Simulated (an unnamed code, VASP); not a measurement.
## One calculation of LuN3O6, two programs

The input INCAR:

```
SYSTEM = LuN3O6
  PREC = Accurate
  ENCUT = 1000
  EDIFF = 1E-6
  ISMEAR = 0
  SIGMA = 0.01
  LREAL = .False.
  LASPH = .True.
  NELM = 120
  ALGO = Normal
  ISIF = 2
  LWAVE = .False.
  LCHARG = .True.
  GGA = PE
  LELF = .True.
  LVHAR = .True.
  NBANDS = 49
  GGA_COMPAT = .False.
  NELMDL = -8
```

The input KPOINTS:

```
Automatic mesh
0
Gamma
  1 1 1
  0 0 0
```

The input POSCAR:

```
LuN3O6
1.0
   13.1200000000      0.0000000000      0.0000000000
    0.0000000000     13.7600000000      0.0000000000
    0.0000000000      0.0000000000     11.0700000000
Lu O N
1 6 3
Direct
    0.4476791200      0.4999309600      0.5000198700
    0.6032080800      0.5121010200      0.5935365900
    0.6032080800      0.4877601700      0.4065040700
    0.3588605200      0.6222732600      0.5935365900
    0.3809687500      0.6344433100      0.4065040700
    0.3809679900      0.3654186000      0.5935365900
    0.3588605200      0.3775886600      0.4065040700
    0.6570602100      0.4999302300      0.5000198700
    0.3429885700      0.6728270300      0.5000198700
    0.3429878000      0.3270348800      0.5000198700
```

Input for the unnamed code:

```yaml
crystal:
  lattice:
    - [13.12, 0.0, 0.0]
    - [0.0, 13.76, 0.0]
    - [0.0, 0.0, 11.07]
  atoms:
    - { symbol: Lu, position: [0.44767912, 0.49993096, 0.50001987] }
    - { symbol: O, position: [0.60320808, 0.51210102, 0.59353659] }
    - { symbol: O, position: [0.60320808, 0.48776017, 0.40650407] }
    - { symbol: "N", position: [0.65706021, 0.49993023, 0.50001987] }
    - { symbol: O, position: [0.35886052, 0.62227326, 0.59353659] }
    - { symbol: O, position: [0.38096875, 0.63444331, 0.40650407] }
    - { symbol: "N", position: [0.34298857, 0.67282703, 0.50001987] }
    - { symbol: O, position: [0.38096799, 0.3654186, 0.59353659] }
    - { symbol: O, position: [0.35886052, 0.37758866, 0.40650407] }
    - { symbol: "N", position: [0.3429878, 0.32703488, 0.50001987] }
basis:
  ecutwfc: 420
  ecutrho_ratio: 4
kpoints:
  mp_grid: { grid: [1, 1, 1] }
hamiltonian:
  xc: pbe
scf:
  occupations: { method: gaussian, width: 0.01 }
output:
  forces: true
  eigenvalues: true
  populations: true
  hubbard: { sites: [{ species: Lu, l: f }] }
```

Alike in both runs: task single point; functional PBE; k mesh 1 × 1 × 1; occupations gaussian, width 0.01 eV; no spin polarisation.

```csv
,VASP,unnamed code
version,VASP 6.6.1,unnamed code
potentials or method,"VASP PAW PBE potentials, release 64 (Lu, O_h, N_h)","scalar-relativistic, plane waves, PAW"
plane-wave cutoff (eV),1000,420
valence electrons in the cell,76,76
```

The unnamed code gave:

```
gap on the k mesh at the Fermi level (eV) : 2.81
rms of the force components (eV/Å)        : 0.489
```

Q: Estimate VASP's values.

A: gap on the k mesh at the Fermi level (eV): 2.81; rms of the force components (eV/Å): 0.504.

The functional is the same, so the differences come from potentials, cutoffs and numerics. The unnamed code's warnings: structure snapped to symmetry.

Spin-orbit coupling is off throughout.

Cost of the runs:

|  | unnamed code | VASP |
| --- | --- | --- |
| wall time | 6.1 s | not given |
| run on | 4 threads | 1 core |
| processor | Arm Neoverse N1 | Intel Xeon Platinum 8259CL (Skylake/Cascade Lake) |
| launch command | `dft run input.yaml --threads 4 --pin off --max-ram 8192MiB --backend cpu --events-out ev --progress --plain --runs-dir out` | `mpirun -np 1 vasp_gam > vasp.out` |

Each run was timed once on a host shared with other jobs, which can slow it. A time includes anything else that the run computed. The unnamed code was a development build.
